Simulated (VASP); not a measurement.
Runs of VASP 6.6.1 on SrTiO3. The structure is that of space group Pm-3m (No. 221), or close to it. The cells are those of the table. 

```tsv
cell	gap on the mesh (eV)	pressure (GPa)
a = 3.818, b = 3.818, c = 3.995 Å, 5 atoms	1.80	(b)
a = 3.936, b = 3.936, c = 3.818 Å, 5 atoms	1.82	6.5
a = 3.818 Å, 5 atoms	1.98	19.8
a = 3.877, b = 3.877, c = 3.818 Å, 5 atoms	1.89	(a)
a = 3.818, b = 3.818, c = 3.936 Å, 5 atoms	1.85	12.9
```

Alike in all rows: task single point; level PBE; potentials or basis VASP PAW PBE potentials, release 64 (Sr_sv, Ti_sv, O); no spin polarisation; k mesh 8 × 8 × 8; cutoff (eV) 520; smearing gaussian 0.05 eV.

Q: Fill in the values left out.

A: (a) 12.6; (b) 10.0.

Caveats: the cell stands under pressure (at least some runs); the stress differs along the axes, from 2 to 14 GPa (at least some runs); the stress differs along the axes, from 4 to 12 GPa (at least some runs); the stress differs along the axes, from 7 to 16 GPa (at least some runs).

A k mesh can miss the band edges, and the runs leave out spin-orbit coupling on Sr.

Run times: 5 timed runs behind this (PBE single point; inputs of 5 atoms) took 50 s to 2 min of wall time each (median 1.9 min), on one MPI rank of Intel Xeon Platinum 8259CL (Skylake/Cascade Lake). Launch command: `mpirun -np 1 vasp_std > vasp.out`. The hosts were shared with other jobs, which can slow a run.
